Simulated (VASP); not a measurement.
Hf2Si: single point with PBEsol

The system is Hf2Si.

```
Hf Si
1.0
     6.51065    0.00000    0.00000
     0.00000    6.51065    0.00000
     0.10286    0.00000    5.14322
Hf Si
8 4
Direct
  0.15674 0.34327 0.00165
  0.84326 0.34327 0.49835
  0.84326 0.65673 0.99835
  0.15674 0.65673 0.50165
  0.65674 0.84327 0.50165
  0.34326 0.84327 0.99835
  0.34326 0.15673 0.49835
  0.65674 0.15673 0.00165
  0.00000 0.99943 0.25000
  0.00000 0.00057 0.75000
  0.50000 0.49943 0.75000
  0.50000 0.50057 0.25000
```

This cell differs from its parent crystal: shear of c along a, cell held: +2.0 %, then relaxed in part.

| Property | Result |
| --- | --- |
| Program | VASP 6.6.1 |
| Task | single point |
| Functional | PBEsol |
| Potentials or basis | VASP PAW PBE potentials, release 64 (Hf_pv, Si) |
| Cutoff | 520 eV |
| k mesh | 6 × 6 × 8 |
| Occupations | gaussian, width 0.1 eV |
| Spin | no spin polarisation |

- Pressure: -0.1 GPa
- Largest force: 0.010 eV/Å
- Band gap on the k mesh: zero (bands 48 and 49 overlap by 0.77 eV)

Forces on the atoms (eV/Å):
```
Hf  -0.007  0.007  0.000
Hf   0.007  0.007  0.000
Hf   0.007 -0.007  0.000
Hf  -0.007 -0.007  0.000
Hf  -0.007  0.007  0.000
Hf   0.007  0.007  0.000
Hf   0.007 -0.007  0.000
Hf  -0.007 -0.007  0.000
Si   0.000 -0.001  0.000
Si   0.000  0.001  0.000
Si   0.000 -0.001  0.000
Si   0.000  0.001  0.000
```

Stress tensor (GPa, compression positive):
```
-0.09  0.00 -2.53
 0.00 -0.10  0.00
-2.53  0.00 -0.15
```

Levels at points of the mesh, in eV from the Fermi level:
```csv
k point,band 45,band 46,band 47,band 48,band 49,band 50,band 51,band 52
"(0.00, 0.00, 0.00)",-0.89,-0.44,0.02,0.29,0.37,0.41,1.33,1.43
"(0.50, 0.00, 0.00)",-0.95,-0.95,-0.74,-0.74,0.93,0.93,1.09,1.09
"(0.00, 0.50, 0.00)",-0.94,-0.94,-0.74,-0.74,0.94,0.94,1.07,1.07
"(0.50, 0.50, 0.00)",-0.64,-0.64,-0.41,-0.41,1.30,1.30,1.34,1.34
"(0.00, 0.00, 0.50)",-0.06,-0.06,-0.05,-0.05,0.00,0.00,0.58,0.58
"(0.50, 0.00, 0.50)",-0.53,-0.53,-0.53,-0.53,0.20,0.20,0.23,0.23
"(0.00, 0.50, 0.50)",-0.57,-0.57,-0.50,-0.50,0.21,0.21,0.21,0.21
"(0.50, 0.50, 0.50)",-0.64,-0.64,-0.64,-0.64,0.26,0.26,0.26,0.26
```

Run time: 17 min on 1 thread of Intel(R) Xeon(R) 6975P-C (Granite Rapids), on a shared host, peak memory 0.97 GiB.

Caveat: the cell differs from its parent crystal (shear of c along a, cell held: +2.0 %, then relaxed in part); the PAW data sets were made with another functional, which shifts forces and pressure a little; spin-orbit coupling is left out, which moves the levels of the heavy elements.
